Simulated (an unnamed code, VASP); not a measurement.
## CrB: VASP beside the unnamed code

INCAR

```
SYSTEM = CrB
PREC = Accurate
ENCUT = 500
EDIFF = 1E-7
ISMEAR = 0
SIGMA = 0.1
LREAL = .False.
LASPH = .True.
NELM = 120
ALGO = Normal
ISIF = 3
LWAVE = .False.
LCHARG = .False.
IBRION = 2
NSW = 70
EDIFFG = -0.005
GGA_COMPAT = .False.
NELMIN = 4
```

Contents of KPOINTS:

```
regular mesh
0
Gamma
  16 16 14
  0 0 0
```

POSCAR

```
CrB
1.0
    1.4624175006     -3.9183624934      0.0000000000
    1.4624175006      3.9183624934      0.0000000000
    0.0000000000      0.0000000000      2.9141685689
Cr B
2 2
Direct
    0.8547344204      0.1452655796      0.2500000000
    0.1452655796      0.8547344204      0.7500000000
    0.5645764347      0.4354235653      0.2500000000
    0.4354235653      0.5645764347      0.7500000000
```

Input for the unnamed code:

```yaml
crystal:
  lattice:
    - [1.4624175006, -3.9183624934, 0.0]
    - [1.4624175006, 3.9183624934, 0.0]
    - [0.0, 0.0, 2.9141685689]
  atoms:
    - { symbol: Cr, position: [0.8547344204, 0.1452655796, 0.25] }
    - { symbol: Cr, position: [0.1452655796, 0.8547344204, 0.75] }
    - { symbol: B, position: [0.5645764347, 0.4354235653, 0.25] }
    - { symbol: B, position: [0.4354235653, 0.5645764347, 0.75] }
basis:
  ecutwfc: 420
kpoints:
  mp_grid: { grid: [16, 16, 14] }
hamiltonian:
  xc: lda
scf:
  occupations: { method: gaussian, width: 0.1 }
output:
  forces: true
  stress: true
  eigenvalues: true
relax:
  adjacent_minimum: "off"
  f_tol: 0.005
  max_steps: 50
  cell: { stress_tol: 0.05 }
```

Alike in both runs: task relaxation of cell and atoms; functional LDA; k mesh 16 × 16 × 14; occupations gaussian, width 0.1 eV; no spin polarisation.

|  | VASP | unnamed code |
| --- | --- | --- |
| version | VASP 6.6.1 | unnamed code |
| potentials or method | VASP PAW LDA potentials, release 64 (Cr_pv, B) | scalar-relativistic, plane waves, PAW |
| plane-wave cutoff (eV) | 500 | 420 |
| valence electrons in the cell | 30 | 34 |

The unnamed code gave:

| Quantity | Value |
| --- | --- |
| gap on the k mesh at the Fermi level, each at its own relaxed structure (eV) | none |
| relaxed volume (Å³/atom) | 7.94 |
| relaxed length of the cell vector where the two differ most in proportion (Å) | 4.117 |

Problem. Estimate VASP's values.

Solution. gap on the k mesh at the Fermi level, each at its own relaxed structure (eV): none; relaxed volume (Å³/atom): 7.95; relaxed length of the cell vector where the two differ most in proportion (Å): 4.119.

LDA's correlation is that of Perdew and Zunger in VASP and of Perdew and Wang (1992) in the unnamed code. A gap of «none» marks a metal or a gap that the smearing closes. VASP's potentials hold 30 valence electrons a cell and the unnamed code's 34, so a difference there can come from the potentials and not from the codes.

How long it took:

- unnamed code: 89 s of wall time on 2 threads (processor not recorded), started by `dft run input.yaml --threads 2 --pin off --max-ram 5120MiB --backend cpu --events-out ev --progress --plain --runs-dir out`.

Each run was timed once on a host shared with other jobs, which can slow it. The unnamed code's time covers its whole relaxation, of 9 steps. The unnamed code was a development build. These times show the scale of the cost.
